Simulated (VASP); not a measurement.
# HfSiO4 (I-4m2) in VASP: relaxation of cell and atoms with PBEsol

Aim: the relaxation of cell and atoms of HfSiO4 with PBEsol.

Everything below comes from runs of VASP 6.6.1. Logs are shortened: lines on timing, memory, paths and dates and some standing lists are left out, and cuts for length are marked.

## (1) The cell of the first run

It takes space group I-4m2 (No. 119, tetragonal). Conventional cell: a = 3.752 Å, b = 3.752 Å, c = 9.861 Å, α = 90.00°, β = 90.00°, γ = 90.00°. Hf (site symmetry -4m2) has 6 O at 2.01 to 2.17 Å within 2.7 Å. Si (site symmetry -4m2) has 6 O at 1.75 to 1.90 Å within 2.3 Å. Within 2.4 Å of O (site symmetry 2mm) lie 1 Si at 1.75 Å and 2 Hf at 2.01 Å and 2 O at 2.38 Å. Within 2.5 Å of O (site symmetry 2mm) lie 2 Si at 1.90 Å and 1 Hf at 2.17 Å and 2 O at 2.38 Å.

## (2) Relaxation of cell and atoms, PBEsol

INCAR

```
ALGO = Normal ; EDIFF = 1E-6
EDIFFG = -0.005 ; ENCUT = 600
GGA = PS ; IBRION = 2
ISIF = 3 ; ISMEAR = -1
LASPH = T ; LCHARG = F
LREAL = F ; LWAVE = F
NELM = 100 ; NSW = 80
PREC = Accurate ; SIGMA = 0.02
```

KPOINTS

```
k-points
0
Gamma
  8 8 8
```

POSCAR

```
HfSiO4
1.0
   -1.8761446688      1.8761446688      4.9306408659
    1.8761446688     -1.8761446688      4.9306408659
    1.8761446688      1.8761446688     -4.9306408659
Hf Si O
1 1 4
Direct
    0.0000000000      0.0000000000      0.0000000000
    0.7500000000      0.2500000000      0.5000000000
    0.9278095376      0.4278095376      0.5000000000
    0.2203501781      0.2203501781      0.0000000000
    0.5721904624      0.0721904624      0.5000000000
    0.7796498219      0.7796498219      0.0000000000
```

Potentials or basis: VASP PAW PBE potentials, release 64 (Hf_pv, Si, O).

The run is started by

```console
$ cat potpaw_PBE.64/Hf_pv/POTCAR potpaw_PBE.64/Si/POTCAR potpaw_PBE.64/O/POTCAR > POTCAR
$ mpirun -np 1 vasp_std > vasp.out
```

OUTCAR:

```text
EDIFF = 1E-6
   EDIFFG = -0.005
   ENCUT = 600
   GGA = PS
   IBRION = 2
   ISIF = 3
   ISMEAR = -1
   LASPH = T
   LREAL = F
   NELM = 100
   NSW = 80
   PREC = Accurate

 ion  position               nearest neighbor table
   1  0.000  0.000  0.000-   5 2.01   3 2.01   5 2.01   3 2.01   4 2.17   6 2.17   2 3.10   2 3.10
                             2 3.10   2 3.10
   2  0.750  0.250  0.500-   3 1.75   5 1.75   6 1.90   4 1.90   6 1.90   4 1.90   1 3.10   1 3.10
                             1 3.10   1 3.10
   3  0.928  0.428  0.500-   2 1.75   1 2.01   1 2.01
   4  0.220  0.220  0.000-   2 1.90   2 1.90   1 2.17
   5  0.572  0.072  0.500-   2 1.75   1 2.01   1 2.01
   6  0.780  0.780  0.000-   2 1.90   2 1.90   1 2.17

  LATTYP: Found a body centered tetragonal cell.
 ALAT       =     3.7522893376
 C/A-ratio  =     2.6280707175

  Lattice vectors:

 A1 = (  -1.8761446688,   1.8761446688,   4.9306408659)
 A2 = (   1.8761446688,  -1.8761446688,   4.9306408659)
 A3 = (   1.8761446688,   1.8761446688,  -4.9306408659)

Analysis of symmetry for initial positions (statically):
=====================================================================
 Subroutine PRICEL returns:
 Original cell was already a primitive cell.

 Routine SETGRP: Setting up the symmetry group for a
 body centered tetragonal supercell.

 Subroutine GETGRP returns: Found  8 space group operations
 (whereof  8 operations were pure point group operations)
 out of a pool of 16 trial point group operations.

The static configuration has the point symmetry D_2d.

Analysis of symmetry for dynamics (positions and initial velocities):
=====================================================================
 Subroutine PRICEL returns:
 Original cell was already a primitive cell.

 Routine SETGRP: Setting up the symmetry group for a
 body centered tetragonal supercell.

 Subroutine GETGRP returns: Found  8 space group operations
 (whereof  8 operations were pure point group operations)
 out of a pool of 16 trial point group operations.

The dynamic configuration has the point symmetry D_2d.

 Subroutine INISYM returns: Found  8 space group operations
 (whereof  8 operations are pure point group operations),
 and found     1 'primitive' translations

----------------------------------------------------------------------------------------

                                     Primitive cell
[... 121 lines left out ...]
  Fermi-wavevector in a.u.,A,eV,Ry     =   1.339175  2.530674 24.400551  1.793390
  Thomas-Fermi vector in A             =   2.467588
   LORBIT       =      0    0 simple, 1 ext, 2 COOP (PROOUT), +10 PAW based schemes
   GGA     = PS    functional components
   LHFCALC =     F    Hartree Fock is set to
   AEXX    =    0.0000 exact exchange contribution
   IVDW    =     0    specifies the selected vdW correction
   LEPSILON=     F    determine dielectric tensor
   LRPA    =     F    only Hartree local field effects (RPA)
 conjugate gradient relaxation of ions
 non-spin polarized calculation
  energy-cutoff  :      600.00
  volume of cell :       69.42
 maximum number of plane-waves:      2347
 NGX is ok and might be reduce to    48
   NGX = 23   NGY = 23   NGZ = 23

--------------------------------------- Ionic step        1  -------------------------------------------

 number of electron      37.9999998 magnetization

 Free energy of the ion-electron system (eV)
  ---------------------------------------------------
  ext. energy  EPLUGINS =         0.00000000
  ---------------------------------------------------
  free energy    TOTEN  =       -55.13121968 eV

  energy without entropy =      -55.13121968  energy(sigma->0) =      -55.13121968

------------------------ aborting loop because EDIFF is reached ----------------------------------------

  FORCE on cell =-STRESS in cart. coord.  units (eV):
  Direction    XX          YY          ZZ          XY          YZ          ZX
  --------------------------------------------------------------------------------------
  -------------------------------------------------------------------------------------
  Total       -2.8933112     -2.8933112     -3.0599560      0.0000000      0.0000000      0.0000000
  in kB      -66.7743573    -66.7743573    -70.6203330      0.0000000      0.0000000      0.0000000
  external PRESSURE =     -68.0563492 kB  Pullay stress =       0.0000000 kB
[... 101 lines left out ...]
  FREE ENERGIE OF THE ION-ELECTRON SYSTEM (eV)
  ---------------------------------------------------
  free  energy   TOTEN  =       -55.1787290091 eV

  energy  without entropy=      -55.1787290091  energy(sigma->0) =      -55.17872901

[... ionic steps 4 to 12 ...]

--------------------------------------- Ionic step       13  -------------------------------------------

 number of electron      37.9999999 magnetization

------------------------ aborting loop because EDIFF is reached ----------------------------------------
[... 75 lines left out ...]
--------------------------------------- Ionic step       15  -------------------------------------------

 number of electron      37.9999999 magnetization

 Free energy of the ion-electron system (eV)
  ---------------------------------------------------
  ext. energy  EPLUGINS =         0.00000000
  ---------------------------------------------------
  free energy    TOTEN  =       -55.18055610 eV

  energy without entropy =      -55.18055610  energy(sigma->0) =      -55.18055610

 E-fermi :   4.0882     XC(G=0): -10.9846

 val. band max:        3.6122069066   @ k =   0.5000   0.5000   0.0000
 cond. band min:       7.6664438832   @ k =   0.2500   0.2500   0.2500
 fundamental gap:      4.0542369766
 Fermi energy:         4.0881531425

 k-point     1 :       0.0000    0.0000    0.0000
  band No.  band energies     occupation
      1     -25.9856      2.00000
      2     -25.9856      2.00000
      3     -25.9448      2.00000
      4     -16.3623      2.00000
      5     -14.9840      2.00000
      6     -13.5971      2.00000
[... 613 lines left out ...]
     22       9.9314      0.00000
     23      11.3812      0.00000

 [... further k-points ...]

------------------------ aborting loop because EDIFF is reached ----------------------------------------

  FORCE on cell =-STRESS in cart. coord.  units (eV):
  Direction    XX          YY          ZZ          XY          YZ          ZX
  --------------------------------------------------------------------------------------
  -------------------------------------------------------------------------------------
  Total        0.0091998      0.0091998     -0.0155330      0.0000000     -0.0000000      0.0000000
  in kB        0.2192314      0.2192314     -0.3701533      0.0000000     -0.0000000      0.0000000
  external PRESSURE =       0.0227698 kB  Pullay stress =       0.0000000 kB
[... 21 lines left out ...]
  FREE ENERGIE OF THE ION-ELECTRON SYSTEM (eV)
  ---------------------------------------------------
  free  energy   TOTEN  =       -55.1805560976 eV

  energy  without entropy=      -55.1805560976  energy(sigma->0) =      -55.18055610

 reached required accuracy - stopping structural energy minimisation
```

Run time: 11 min. Hardware: 1 thread of AMD EPYC 9R45 (Zen 5), shared host; peak memory 0.39 GiB.

What came out:

```
Free energy                           : -55.1806 eV
Relaxed volume                        : 11.21 Å³/atom
Relaxed cell                          : a = 5.545 Å, b = 5.545 Å, c = 5.545 Å, α = 140.92°, β = 140.92°, γ = 56.46°
Space group after relaxing (to 0.1 Å) : I-4m2 (No. 119)
Energy gained by relaxing             : 8.2 meV/atom
Ionic steps                           : 15
Pressure after relaxing               : 0.0 GPa
Band gap on the k mesh                : 4.05 eV (least direct gap 4.06 eV)
```

Forces in eV/Å, atoms in the order of the input:
```
Hf   0.000  0.000  0.000
Si   0.000  0.000  0.000
O    0.000  0.000  0.002
O    0.000  0.000  0.002
O    0.000  0.000 -0.002
O    0.000  0.000 -0.002
```

Step by step:
```csv
step,energy change (eV),largest force (eV/Å),pressure (GPa),volume (Å³)
1,0.0000,0.2648,-6.81,69.42
2,0.0465,0.6457,10.87,64.60
3,-0.0475,0.1737,-0.06,67.36
4,-0.0475,0.1751,0.05,67.32
5,-0.0487,0.1114,0.07,67.20
6,-0.0493,0.0341,0.05,67.24
7,-0.0493,0.0057,-0.08,67.27
8,-0.0493,0.0064,-0.09,67.27
9,-0.0493,0.0100,0.03,67.22
10,-0.0493,0.0085,0.03,67.23
11,-0.0493,0.0073,0.02,67.24
12,-0.0493,0.0067,0.01,67.24
13,-0.0493,0.0069,0.00,67.24
14,-0.0493,0.0071,0.00,67.24
15,-0.0493,0.0021,0.00,67.23
```

Final structure:
```xyz
6
Lattice="-1.8548 1.8548 4.8855 1.8548 -1.8548 4.8855 1.8548 1.8548 -4.8855" Properties=species:S:1:pos:R:3 pbc="T T T"
Hf    0.0000    0.0000    0.0000
Si    0.0000    1.8548    2.4428
O     0.0000    1.8548    4.1879
O     0.0000    0.0000    2.1521
O     0.0000    1.8548    0.6976
O     0.0000    0.0000    7.6190
```

Caveat: the PAW data sets were made with another functional, which shifts forces and pressure a little; spin-orbit coupling is left out, which moves the levels of the heavy elements. A k mesh can miss the band edges.
